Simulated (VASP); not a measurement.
# SbPt (P1) in VASP: a series of runs, part 2 of 2

VASP 6.6.1. The steps go on from the part before.

## 4. Single point, PBEsol

INCAR reads:

```
PREC     = Accurate       # precision mode
ENCUT    = 520            # plane-wave cutoff, eV
EDIFF    = 1E-7           # SCF threshold, eV
ISMEAR   = -5             # smearing method
SIGMA    = 0.1            # smearing width, eV
LREAL    = F              # projectors in reciprocal space
LASPH    = T              # aspherical terms in the spheres
NELM     = 100            # most SCF steps
ALGO     = Normal         # electronic algorithm
ISIF     = 2              # what is computed and relaxed
LWAVE    = F              # write WAVECAR
LCHARG   = T              # write CHGCAR
GGA      = PS             # functional
LELF     = T              # ELF
LVHAR    = T            
NBANDS   = 23             # bands
```

KPOINTS reads:

```
regular mesh
0
Gamma
  4 4 3
```

POSCAR reads:

```
SbPt
1.0
    2.1141140000      3.6486020000      0.0265680000
   -2.0484780000      3.6107070000      0.0113240000
    0.0201960000      0.0289860000      5.5001370000
Pt Sb
2 2
Direct
    0.9636853071      0.0445645301     -0.0008486770
    0.9730102400      0.9538677086      0.4958628241
    0.3439495849      0.2967438275      0.2740923763
    0.6037984351      0.8061688990      0.7650291668
```

Potentials or basis: VASP PAW PBE potentials, release 64 (Pt, Sb).

Command:

```console
$ cat potpaw_PBE.64/Pt/POTCAR potpaw_PBE.64/Sb/POTCAR > POTCAR
$ mpirun -np 1 vasp_std > vasp.out
```

OUTCAR:

```text
PREC = Accurate
   ENCUT = 520
   EDIFF = 1E-7
   ISMEAR = -5
   LREAL = F
   LASPH = T
   NELM = 100
   ISIF = 2
   GGA = PS

 ion  position               nearest neighbor table
   1  0.964  0.045  0.999-   4 2.55   4 2.67   3 2.71   2 2.75   3 2.78   2 2.79   4 3.02   3 3.08

   2  0.973  0.954  0.496-   4 2.43   3 2.61   3 2.66   1 2.75   1 2.79   4 2.84   3 2.85   4 3.40

   3  0.344  0.297  0.274-   2 2.61   2 2.66   1 2.71   1 2.78   2 2.85   1 3.08   4 3.22   4 3.30

   4  0.604  0.806  0.765-   2 2.43   1 2.55   1 2.67   2 2.84   1 3.02   3 3.22   3 3.30   2 3.40

  Warning from LATTYP: Got some problem with cell dimensions!
  Tried to take original basis but could not verify dimensions!
  LATTYP: Found a triclinic cell.
 ALAT       =     9.0281931209
 B/A-ratio  =     1.2124657945
 C/A-ratio  =     0.6092304831
 COS(alpha) =     0.0013641863
 COS(beta)  =     0.6083557324
 COS(gamma) =     0.7796339694

  Lattice vectors:

 A1 = (   6.1908740000,  -3.6017980000,  -5.4962170000)
 A2 = (   8.2595480000,  -7.1835190000,  -0.0074040000)
 A3 = (  -0.0201960000,  -0.0289860000,  -5.5001370000)

Analysis of symmetry for initial positions (statically):
=====================================================================
 Subroutine PRICEL returns:
 Original cell was already a primitive cell.

 Routine SETGRP: Setting up the symmetry group for a
 triclinic supercell.

 Subroutine GETGRP returns: Found  1 space group operations
 (whereof  1 operations were pure point group operations)
 out of a pool of  2 trial point group operations.

The static configuration has the point symmetry C_1 .

Analysis of symmetry for dynamics (positions and initial velocities):
=====================================================================
 Subroutine PRICEL returns:
 Original cell was already a primitive cell.

 Routine SETGRP: Setting up the symmetry group for a
 triclinic supercell.

[... 127 lines left out ...]
   IALGO  =     38    algorithm
   IMIX   =      4    mixing-type and parameters
     AMIX     =   0.40;   BMIX     =  1.00
     AMIX_MAG =   1.60;   BMIX_MAG =  1.00
  volume/ion in A,a.u.               =      20.77       140.18
  Fermi-wavevector in a.u.,A,eV,Ry     =   1.165732  2.202915 18.489390  1.358932
  Thomas-Fermi vector in A             =   2.302254
   LORBIT       =      0    0 simple, 1 ext, 2 COOP (PROOUT), +10 PAW based schemes
   GGA     = PS    functional components
   LHFCALC =     F    Hartree Fock is set to
   AEXX    =    0.0000 exact exchange contribution
   IVDW    =     0    specifies the selected vdW correction
   LEPSILON=     F    determine dielectric tensor
   LRPA    =     F    only Hartree local field effects (RPA)
 non-spin polarized calculation
 Fermi weights with tetrahedron method with Bloechl corrections
  energy-cutoff  :      520.00
  volume of cell :       83.09
 maximum number of plane-waves:      2258
   NGX = 15   NGY = 15   NGZ = 21

 number of electron      29.9999999 magnetization

 Free energy of the ion-electron system (eV)
  ---------------------------------------------------
  ext. energy  EPLUGINS =         0.00000000
  ---------------------------------------------------
  free energy    TOTEN  =       -23.83730693 eV

  energy without entropy =      -23.83730693  energy(sigma->0) =      -23.83730693

 E-fermi :   9.4971     XC(G=0): -11.4319

 val. band max:        9.8574485846   @ k =   0.0000   0.0000   0.0000
 cond. band min:       9.2668431067   @ k =  -0.0000   0.5000   0.0000
 fundamental gap:     -0.5906054779
 Fermi energy:         9.4971114053

 k-point     1 :       0.0000    0.0000    0.0000
  band No.  band energies     occupation
      1      -3.3538      2.00000
      2       0.5297      2.00000
      3       2.4900      2.00000
      4       3.3867      2.00000
      5       3.8743      2.00000
      6       4.3182      2.00000
[... 613 lines left out ...]
     22      17.0135      0.00000
     23      17.4001      0.00000

 [... further k-points ...]

------------------------ aborting loop because EDIFF is reached ----------------------------------------

  FORCE on cell =-STRESS in cart. coord.  units (eV):
  Direction    XX          YY          ZZ          XY          YZ          ZX
  --------------------------------------------------------------------------------------
  -------------------------------------------------------------------------------------
  Total        1.0910794      5.0718809      3.1284092      1.9883587     -1.0041983     -0.8461692
  in kB       21.0386404     97.7980902     60.3232703     38.3403494    -19.3633636    -16.3161820
  external PRESSURE =      59.7200003 kB  Pullay stress =       0.0000000 kB

 VOLUME and BASIS-vectors are now :
 -----------------------------------------------------------------------------
  energy-cutoff  :      520.00
  volume of cell :       83.09
      direct lattice vectors                 reciprocal lattice vectors
     2.114114000  3.648602000  0.026568000     0.239006286  0.135601462 -0.001592236
    -2.048478000  3.610707000  0.011324000    -0.241509422  0.139937018  0.000149325
     0.020196000  0.028986000  5.500137000    -0.000657268 -0.000943123  0.181821037

 POSITION                                       TOTAL-FORCE (eV/Angst)
 -----------------------------------------------------------------------------------
      1.96623      3.70597      5.52158        -0.337219      1.188911      0.275736
      0.11309      7.00864      2.76397         0.577547      2.153152     -0.838058
      0.12481      2.33434      1.52004        -1.012112     -0.209478     -0.542419
     -0.35947      5.13604      4.23294         0.771784     -3.132585      1.104742
 -----------------------------------------------------------------------------------
    total drift:                                0.000040     -0.000254     -0.000191

  FREE ENERGIE OF THE ION-ELECTRON SYSTEM (eV)
  ---------------------------------------------------
  free  energy   TOTEN  =       -23.8373069265 eV

  energy  without entropy=      -23.8373069265  energy(sigma->0) =      -23.83730693
```

It took 27 s on 1 thread of Intel Xeon 6975P-C (Granite Rapids), shared host; peak memory 0.22 GiB.

Results:

* Free energy: -23.8373 eV
* Pressure: 6.0 GPa
* Largest force: 3.410 eV/Å
* Band gap on the k mesh: zero (bands 15 and 16 overlap by 2.10 eV)

Forces in eV/Å, atoms in the order of the input:
```
Pt  -0.337  1.189  0.276
Pt   0.578  2.153 -0.838
Sb  -1.012 -0.209 -0.542
Sb   0.772 -3.133  1.105
```

Stress tensor (GPa, compression positive):
```
 2.10  3.83 -1.63
 3.83  9.78 -1.94
-1.63 -1.94  6.03
```

Caveat: the k points lie up to 0.43 Å⁻¹ apart, too coarse for converged energies and pressures of a metal; the PAW data sets were made with another functional, which shifts forces and pressure a little; spin-orbit coupling is left out, which moves the levels of the heavy elements; tetrahedron occupations give inexact forces and stress in metals.

## 5. Molecular dynamics, PBEsol

INCAR reads:

```
SYSTEM = SbPt
PREC = Accurate
ENCUT = 520
EDIFF = 1E-5
ISMEAR = -5
SIGMA = 0.1
LREAL = .FALSE.
LASPH = .TRUE.
NELM = 100
ALGO = Normal
ISIF = 2
LWAVE = .FALSE.
LCHARG = .FALSE.
GGA = PS
NBANDS = 23
IBRION = 0
NSW = 40
POTIM = 1.0
TEBEG = 600.0
TEEND = 600.0
ISYM = 0
NELMIN = 4
RANDOM_SEED = 724184 0 0
MDALGO = 1
ANDERSEN_PROB = 0.0
```

KPOINTS reads:

```
Automatic mesh
0
G
  4 4 3
  0 0 0
```

POSCAR reads:

```
SbPt
1.0
    2.1141140000      3.6486020000      0.0265680000
   -2.0484780000      3.6107070000      0.0113240000
    0.0201960000      0.0289860000      5.5001370000
Pt Sb
2 2
Direct
    0.9664870000      0.0179140000      0.0475630000
    0.9821820000      0.9466260000      0.4390030000
    0.3082400000      0.3525240000      0.2844640000
    0.6203240000      0.8046910000      0.7681930000
```

Potentials or basis: VASP PAW PBE potentials, release 64 (Pt, Sb).

Command:

```console
$ cat potpaw_PBE.64/Pt/POTCAR potpaw_PBE.64/Sb/POTCAR > POTCAR
$ mpirun -np 1 vasp_std > vasp.out
```

OUTCAR:

```text
SYSTEM = SbPt
   PREC = Accurate
   ENCUT = 520
   EDIFF = 1E-5
   ISMEAR = -5
   LREAL = .FALSE.
   LASPH = .TRUE.
   NELM = 100
   ISIF = 2
   GGA = PS
   IBRION = 0
   NSW = 40
   POTIM = 1.0
   TEBEG = 600.0
   ISYM = 0
   NELMIN = 4

 ion  position               nearest neighbor table
   1  0.966  0.018  0.048-   2 2.17   4 2.58   3 2.71   3 2.72   3 2.79   4 2.86   4 3.22   2 3.36

   2  0.982  0.947  0.439-   1 2.17   3 2.29   4 2.60   3 2.62   3 2.78   4 3.06   1 3.36   4 3.58

   3  0.308  0.353  0.284-   2 2.29   2 2.62   1 2.71   1 2.72   2 2.78   1 2.79   4 3.31   4 3.45
                             4 3.66
   4  0.620  0.805  0.768-   1 2.58   2 2.60   1 2.86   2 3.06   1 3.22   3 3.31   3 3.45   2 3.58
                             3 3.66

[... 403 lines left out ...]

 E-fermi :   9.4886     XC(G=0): -11.4482

 val. band max:        9.6589078306   @ k =   0.0000   0.0000   0.3333
 cond. band min:       9.6545756938   @ k =  -0.0000  -0.2500   0.3333
 fundamental gap:     -0.0043321368
 Fermi energy:         9.4885819204

 k-point     1 :       0.0000    0.0000    0.0000
  band No.  band energies     occupation
      1      -3.2376      2.00000
      2       0.5721      2.00000
      3       2.7203      2.00000
      4       3.4598      2.00000
      5       3.9344      2.00000
      6       4.0674      2.00000
[... 613 lines left out ...]
     22      16.8219      0.00000
     23      17.5112      0.00000

 [... further k-points ...]

------------------------ aborting loop because EDIFF is reached ----------------------------------------

  FORCE on cell =-STRESS in cart. coord.  units (eV):
  Direction    XX          YY          ZZ          XY          YZ          ZX
  --------------------------------------------------------------------------------------
  -------------------------------------------------------------------------------------
  Total        0.1788125      2.9381447      0.8338574      1.4793003     -0.2727032      0.0810839
  in kB        3.4479369     56.6545129     16.0787805     28.5244761     -5.2583759      1.5634935
  external PRESSURE =      25.3937434 kB  Pullay stress =       0.0000000 kB
[... 25 lines left out ...]
  ENERGY OF THE ELECTRON-ION-THERMOSTAT SYSTEM (eV)
  ---------------------------------------------------
% ion-electron   TOTEN  =       -24.319641  see above
  kinetic energy EKIN   =         3.776406
  kin. lattice  EKIN_LAT=         0.000000  (temperature 9738.47 K)
  nose potential ES     =         0.000000
  nose kinetic   EPS    =         0.000000
  ---------------------------------------------------
  total energy   ETOTAL =       -20.543235 eV
```

CONTCAR:

```text
SbPt
   1.00000000000000
     2.1141139999999998    3.6486019999999999    0.0265680000000000
    -2.0484779999999998    3.6107070000000001    0.0113240000000000
     0.0201960000000000    0.0289860000000000    5.5001369999999996
  Pt              Sb
     2     2
Direct
     0.9813775272977711    0.0464733774862474   -0.0118717745188711
     0.9541506341525818    0.9883016980078576    0.4950967016836808
     0.3226173845950548    0.2948931379574968    0.2816462231599011
     0.6270021783147186    0.7497842150002848    0.7763641771578629

 -0.12291688E-02  0.48992136E-02 -0.11367424E-01
 -0.37660586E-02  0.22363880E-02  0.11489371E-01
  0.36528702E-02 -0.43708704E-02 -0.19526377E-02
  0.43509817E-02 -0.70625025E-02  0.17572411E-02

           1
   1.00000000000000
  0.10000000E+01  0.00000000E+00  0.00000000E+00  0.00000000E+00
  0.98176619E+00  0.47454117E-01  0.98605758E+00
  0.95353549E+00  0.98952591E+00  0.49718608E+00
  0.32290086E+00  0.29339900E+00  0.28129291E+00
  0.62708161E+00  0.74774537E+00  0.77668748E+00
  0.00000000E+00  0.00000000E+00  0.00000000E+00
  0.00000000E+00  0.00000000E+00  0.00000000E+00
  0.00000000E+00  0.00000000E+00  0.00000000E+00
  0.00000000E+00  0.00000000E+00  0.00000000E+00
  0.00000000E+00  0.00000000E+00  0.00000000E+00
  0.00000000E+00  0.00000000E+00  0.00000000E+00
  0.00000000E+00  0.00000000E+00  0.00000000E+00
  0.00000000E+00  0.00000000E+00  0.00000000E+00
```

Wall time 4.5 min (1 thread of Intel Xeon 6975P-C (Granite Rapids), shared host); peak memory 0.27 GiB.

The path:
```tsv
step	potential energy change (eV)	largest force (eV/Å)	pressure (GPa)	volume (Å³)	temperature (K)
1	0.0000	13.8835	27.16	83.09	619
2	-0.0291	13.8174	26.97	83.09	694
3	-0.0765	13.6886	26.68	83.09	816
4	-0.1415	13.5034	26.29	83.09	983
5	-0.2232	13.2613	25.80	83.09	1193
6	-0.3202	12.9665	25.21	83.09	1443
7	-0.4310	12.6225	24.54	83.09	1728
8	-0.5538	12.2335	23.79	83.09	2045
9	-0.6870	11.8024	22.98	83.09	2388
10	-0.8284	11.3382	22.11	83.09	2753
11	-0.9762	10.8521	21.18	83.09	3134
12	-1.1286	10.3485	20.21	83.09	3528
13	-1.2837	9.8306	19.21	83.09	3928
14	-1.4399	9.3025	18.19	83.09	4332
15	-1.5956	8.7675	17.17	83.09	4734
16	-1.7488	8.2143	16.16	83.09	5130
17	-1.8982	7.6846	15.14	83.09	5518
18	-2.0432	7.1657	14.13	83.09	5894
19	-2.1828	6.6585	13.13	83.09	6257
20	-2.3164	6.1657	12.17	83.09	6605
21	-2.4434	5.6892	11.23	83.09	6935
22	-2.5634	5.2311	10.34	83.09	7247
23	-2.6761	4.7942	9.49	83.09	7541
24	-2.7813	4.3791	8.67	83.09	7814
25	-2.8789	3.9857	7.90	83.09	8068
26	-2.9690	3.6142	7.18	83.09	8303
27	-3.0515	3.2644	6.52	83.09	8518
28	-3.1267	2.9362	5.90	83.09	8714
29	-3.1947	2.6292	5.34	83.09	8891
30	-3.2557	2.3430	4.83	83.09	9050
31	-3.3099	2.0773	4.37	83.09	9192
32	-3.3574	1.8478	3.97	83.09	9316
33	-3.3985	1.8254	3.62	83.09	9423
34	-3.4334	1.8001	3.31	83.09	9514
35	-3.4623	1.7717	3.06	83.09	9589
36	-3.4853	1.7403	2.86	83.09	9649
37	-3.5026	1.7058	2.71	83.09	9694
38	-3.5142	1.6681	2.60	83.09	9723
39	-3.5202	1.6268	2.55	83.09	9738
40	-3.5206	1.5821	2.54	83.09	9738
```

Caveat: the k points lie up to 0.43 Å⁻¹ apart; the PAW data sets were made with another functional, which shifts forces and pressure a little; spin-orbit coupling is left out, which moves the levels of the heavy elements.

## 6. The runs side by side

| task | cell | gap on the mesh (eV) | pressure (GPa) | largest force (eV/Å) |
| --- | --- | --- | --- | --- |
| single point | as given, atomic positions A | none | 23.2 | 10.93 |
| single point | as given, atomic positions B | none | 11.2 | 3.97 |
| single point | as given, atomic positions C | none | 6.0 | 3.41 |
| molecular dynamics | as given, atomic positions D | - | - | - |

Alike in all rows: level PBEsol; potentials or basis VASP PAW PBE potentials, release 64 (Pt, Sb); no spin polarisation; k mesh 4 × 4 × 3; cutoff (eV) 520; smearing tetrahedron.

Caveats: all runs use coarse meshes; the PAW data sets were made with another functional, which shifts forces and pressure a little; spin-orbit coupling is left out, which moves the levels of the heavy elements; tetrahedron occupations give inexact forces and stress in metals (at least some runs).

Absolute energies hang on the potentials; compare differences alone.
